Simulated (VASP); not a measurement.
A run of VASP 6.6.1:

File INCAR:

```
PREC = Accurate ; ENCUT = 400
EDIFF = 1E-6 ; ISMEAR = 0
SIGMA = 0.05 ; LREAL = False
LASPH = True ; NELM = 120
ALGO = Normal ; ISIF = 2
LWAVE = False ; LCHARG = False
LDIPOL = True ; IDIPOL = 3
DIPOL = 0.5 0.5 0.263 ; GGA = PE
IVDW = 12 ; NBANDS = 18
GGA_COMPAT = False ; NELMDL = -8
```

File KPOINTS:

```
regular mesh
0
Gamma
  6 6 1
```

POSCAR

```
GaSbH2
1.0
    4.3491655207      0.0000000000      0.0000000000
   -2.1745827604      3.7664878262      0.0000000000
    0.0000000000      0.0000000000     18.7051453226
Ga Sb H
1 1 2
Direct
    0.3333333333      0.6666666667      0.2515428371
    0.6666666667      0.3333333333      0.2138449037
    0.0995622493      0.5497815216      0.2927079810
   -0.0995622493      0.4502184784      0.2927079810
```

Potentials or basis: VASP PAW PBE potentials, release 64 (Ga_d, Sb, H).

Command:

```console
$ cat potpaw_PBE.64/Ga_d/POTCAR potpaw_PBE.64/Sb/POTCAR potpaw_PBE.64/H/POTCAR > POTCAR
$ mpirun -np 1 vasp_std > vasp.out
```

Hardware: 1 thread of Intel(R) Xeon(R) Processor (Emerald Rapids), with other jobs on the host.

Problem. How long does it take, and how much memory?

Solution. Run time: 78 s on 1 thread of Intel(R) Xeon(R) Processor (Emerald Rapids), with other jobs on the host, peak memory 0.32 GiB. Counts: scf iterations 26, k points 13.
